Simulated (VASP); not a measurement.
**SiC: single point with LDA**

Crystal: SiC.

```
Si C
1.0
     3.07600    0.00000    0.00000
    -1.53800    2.66389    0.00000
     0.00000    0.00000    5.04800
Si C
2 2
Direct
  0.28406 0.56813 0.00000
  0.71594 0.43187 0.50000
  0.37804 0.75607 0.38500
  0.62196 0.24393 0.88500
```

This cell differs from its parent crystal: atoms displaced along a vibrational mode.

| Quantity | Value |
| --- | --- |
| Program | VASP 6.6.1 |
| Task | single point |
| Functional | LDA |
| Potentials or basis | VASP PAW LDA potentials, release 64 (Si, C) |
| Cutoff | 520 eV |
| k mesh | 12 × 12 × 6 |
| Occupations | gaussian, width 0.05 eV |
| Spin | no spin polarisation |
| Dipole correction | no |
| Further INCAR settings | ALGO = Normal; EDIFF = 1e-06; NBANDS = 16 |

```
Pressure               : -4.9 GPa
Largest force          : 1.754 eV/Å
Band gap on the k mesh : 1.47 eV (least direct gap 3.80 eV)
```

Forces in eV/Å, atoms in the order of the input:
```
Si   0.000  1.567  0.787
Si   0.000 -1.567  0.787
C    0.000 -0.851 -0.787
C    0.000  0.851 -0.787
```

Stress tensor (GPa, compression positive):
```
-3.28  0.00  0.00
 0.00 -5.59  0.00
 0.00  0.00 -5.69
```

Levels at points of the mesh, in eV from the valence-band top:
```
           k point  band 5  band 6  band 7  band 8  band 9  band 10  band 11  band 12
(0.00, 0.00, 0.00)   -1.77   -1.17   -0.64    0.00    4.59     5.09     5.69     6.73
(0.50, 0.00, 0.00)   -5.76   -3.72   -3.14   -2.22    2.76     3.03     5.21     6.29
(0.00, 0.50, 0.00)   -5.33   -3.99   -3.94   -2.02    1.78     4.65     6.55     6.77
(0.00, 0.00, 0.50)   -1.46   -1.46   -1.18   -1.18    5.25     5.25     6.45     6.45
(0.50, 0.00, 0.50)   -3.33   -3.33   -2.24   -2.24    2.45     2.45     4.41     4.41
(0.00, 0.50, 0.50)   -3.16   -3.16   -2.20   -2.20    2.49     2.49     3.96     3.96
```

Wall time 32 s on 1 thread of Intel(R) Xeon(R) 6975P-C (Granite Rapids), on a shared host, peak memory 0.2 GiB.

Caveat: the cell differs from its parent crystal (atoms displaced along a vibrational mode); the cell stands under tension; forces of over 1 eV/Å act on the atoms, so gaps and moduli don't describe the material at rest. A k mesh can miss the band edges.
